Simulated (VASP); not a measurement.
GaSb, 2 atoms in the cell. The cell holds a slab with vacuum, 2 atoms: a = 4.429 Å, b = 4.429 Å, c = 28.000 Å, α = 90.00°, β = 90.00°, γ = 120.00°. 

```yaml
Program: VASP 6.6.1
Task: single point
Functional: PBE
Dispersion: D3(BJ)
Potentials_or_basis: VASP PAW PBE potentials, release 64 (Ga_d, Sb)
Cutoff: 400 eV
k_mesh: 9 × 9 × 1
Occupations: gaussian, width 0.01 eV
Spin: no spin polarisation
Dipole_correction: yes
Further_INCAR_settings: ALGO = Normal; EDIFF = 1e-06; NBANDS = 16; NELMDL = -8
```

Potentials or basis: VASP PAW PBE potentials, release 64 (Ga_d, Sb).

The run is started by

```bash
$ cat potpaw_PBE.64/Ga_d/POTCAR potpaw_PBE.64/Sb/POTCAR > POTCAR
$ mpirun -np 1 vasp_std > vasp.out
```

Hardware: 1 thread of Intel(R) Xeon(R) Processor (Emerald Rapids), with other jobs on the host.

Problem. Estimate the wall time of this run.

Solution. It took 4.6 min on 1 thread of Intel(R) Xeon(R) Processor (Emerald Rapids), on a shared host, peak memory 0.41 GiB. Counts: scf iterations 25, k points 12.
